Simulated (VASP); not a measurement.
A run of VASP 6.6.1 is set up as follows.

Contents of INCAR:

```
PREC     = Accurate       # precision mode
ENCUT    = 600            # plane-wave cutoff, eV
EDIFF    = 1E-7           # SCF threshold, eV
ISMEAR   = 0              # smearing method
SIGMA    = 0.1            # smearing width, eV
LREAL    = F              # projectors in reciprocal space
LASPH    = T              # aspherical terms in the spheres
NELM     = 120            # most SCF steps
ALGO     = Normal         # electronic algorithm
ISIF     = 3              # what is computed and relaxed
LWAVE    = F              # write WAVECAR
LCHARG   = F              # write CHGCAR
GGA      = PE             # functional
IBRION   = 2              # ionic algorithm
NSW      = 90             # ionic steps
EDIFFG   = -0.04          # ionic threshold
GGA_COMPAT= F            
NELMIN   = 4
```

The input KPOINTS:

```
regular mesh
0
Gamma
  6 6 2
```

File POSCAR:

```
Al3C
1.0
    4.3191216810      0.0000000000      0.0000000000
   -2.1595608405      3.7404690978      0.0000000000
    0.0000000000      0.0000000000      7.5456122249
Al C
6 2
Direct
    0.0000000000      0.0000000000      0.2500000000
    0.0000000000      0.0000000000      0.7500000000
    0.3333333333      0.6666666667      0.5833000000
    0.6666666667      0.3333333333      0.0833000000
    0.3333333333      0.6666666667      0.9167000000
    0.6666666667      0.3333333333      0.4167000000
    0.3333333333      0.6666666667      0.2500000000
    0.6666666667      0.3333333333      0.7500000000
```

Potentials or basis: VASP PAW PBE potentials, release 64 (Al, C).

Command:

```sh
$ cat potpaw_PBE.64/Al/POTCAR potpaw_PBE.64/C/POTCAR > POTCAR
$ mpirun -np 1 vasp_std > vasp.out
```

(1) Predict the space group after relaxing (to 0.1 Å).

(2) Predict the relaxed volume.

(3) Estimate the band gap on the k mesh.

Answers

(1) P6_3/mmc (No. 194).

(2) 14.26 Å³/atom.

(3) zero (bands 13 and 14 overlap by 1.68 eV).

Caveat: the k points lie up to 0.48 Å⁻¹ apart in the final cell, too coarse for converged energies and pressures of a metal.

The PBE cell relaxation behind this (8 atoms in its input) took 4.7 min (wall time) on one MPI rank of Intel Xeon 6975P-C (Granite Rapids). The host was shared, so the time is rough.
